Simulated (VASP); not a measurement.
The system is MgNb2O4.

```
CELL_PARAMETERS angstrom
2.95000 0.00000 0.00000
-1.47500 2.55477 0.00000
0.00000 0.00000 10.60000
ATOMIC_POSITIONS crystal
Mg 0.00000 0.00000 0.00000
Nb 0.66667 0.33333 0.25000
Nb 0.33333 0.66667 0.75000
O 0.33333 0.66667 0.12800
O 0.33333 0.66667 0.37200
O 0.66667 0.33333 0.62800
O 0.66667 0.33333 0.87200
```

```yaml
Program: VASP 6.6.1
Task: relaxation of cell and atoms
Functional: PBE
Potentials_or_basis: VASP PAW PBE potentials, release 64 (Mg, Nb_sv, O)
Cutoff: 600 eV
k_mesh: 5 × 5 × 1
Occupations: gaussian, width 0.15 eV
Spin: no spin polarisation
```

At the start: pressure 1.9 GPa; volume 11.41 Å³/atom.

Task: Where does the relaxation end?

Result: Over 10 steps the energy falls by 150.0 meV/atom; space group P-3m1 (No. 164, to 0.1 Å) before and after.

The path:
| step | energy change (eV) | largest force (eV/Å) | pressure (GPa) | volume (Å³) |
| --- | --- | --- | --- | --- |
| 1 | 0.0000 | 5.0776 | 1.85 | 79.89 |
| 2 | 0.1276 | 5.2288 | 9.59 | 81.40 |
| 3 | -0.9791 | 0.8764 | 1.23 | 80.59 |
| 4 | -0.9792 | 0.8269 | 1.30 | 80.60 |
| 5 | -1.0252 | 0.2299 | -3.74 | 81.63 |
| 6 | -1.0265 | 0.2593 | -3.06 | 81.48 |
| 7 | -1.0484 | 0.1752 | 0.42 | 79.70 |
| 8 | -1.0490 | 0.1654 | -0.09 | 79.95 |
| 9 | -1.0501 | 0.0898 | 0.04 | 79.82 |
| 10 | -1.0502 | 0.0704 | 0.00 | 79.85 |

Final structure:
```cif
data_structure
_symmetry_space_group_name_H-M 'P 1'
_symmetry_Int_Tables_number 1
_cell_length_a 2.9698
_cell_length_b 2.9698
_cell_length_c 10.4547
_cell_angle_alpha 90.000
_cell_angle_beta 90.000
_cell_angle_gamma 120.000
_cell_volume 79.85
loop_
_atom_site_label
_atom_site_type_symbol
_atom_site_fract_x
_atom_site_fract_y
_atom_site_fract_z
_atom_site_occupancy
Mg1 Mg 0.00000 0.00000 0.00000 1
Nb1 Nb 0.66667 0.33333 0.25855 1
Nb2 Nb 0.33333 0.66667 0.74145 1
O1 O 0.33333 0.66667 0.11475 1
O2 O 0.33333 0.66667 0.36892 1
O3 O 0.66667 0.33333 0.63108 1
O4 O 0.66667 0.33333 0.88525 1
```

Caveat: the k points lie up to 0.60 Å⁻¹ apart in the final cell; the relaxation stopped at a loose force limit of 0.08 eV/Å, so its end isn't a converged minimum.

The PBE cell relaxation behind this (7 atoms in its input) took 3.8 min on one MPI rank of Intel Xeon 8481C. Launch command: `mpirun -np 1 vasp_std > vasp.out`. The host was shared with other jobs.
